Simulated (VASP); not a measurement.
**SiO2: single point with PBE**

Crystal: SiO2.

```
Si O
1.0
    -2.51375    2.51375    3.68946
     2.51375   -2.51375    3.68946
     2.51375    2.51375   -3.68946
Si O
2 4
Direct
  0.00000 0.00000 0.00000
  0.75000 0.25000 0.50000
  0.96689 0.62500 0.84189
  0.37500 0.21689 0.34189
  0.78311 0.12500 0.15811
  0.87500 0.03311 0.65811
```

* Program: VASP 6.6.1
* Task: single point
* Functional: PBE
* Potentials or basis: VASP PAW PBE potentials, release 64 (Si, O)
* Cutoff: 520 eV
* k mesh: 8 × 8 × 8
* Occupations: gaussian, width 0.02 eV
* Spin: no spin polarisation

```json
{
 "Pressure": "0.1 GPa",
 "Largest force": "0.005 eV/Å",
 "Band gap on the k mesh": "5.73 eV"
}
```

Forces in eV/Å, atoms in the order of the input:
```
Si   0.000  0.000  0.000
Si   0.000  0.000  0.000
O    0.000 -0.005  0.000
O   -0.005  0.000  0.000
O    0.000  0.005  0.000
O    0.005  0.000  0.000
```

Levels at points of the mesh, in eV from the valence-band top:
```csv
k point,band 13,band 14,band 15,band 16,band 17,band 18,band 19,band 20
"(0.00, 0.00, 0.00)",-1.55,-0.65,0.00,0.00,5.73,8.71,10.21,10.26
"(0.50, 0.00, 0.00)",-1.48,-0.79,-0.52,-0.13,7.93,8.82,9.57,10.01
"(0.50, 0.50, 0.00)",-0.98,-0.98,-0.36,-0.36,8.90,8.90,10.02,10.02
"(0.50, 0.50, 0.50)",-1.43,-1.43,-0.34,-0.34,8.72,8.72,10.19,10.19
```

Run time: 2.1 min on 1 thread of Intel(R) Xeon(R) Platinum 8259CL CPU @ 2.50GHz (Skylake/Cascade Lake) (shared host), peak memory 0.29 GiB.

A k mesh can miss the band edges.
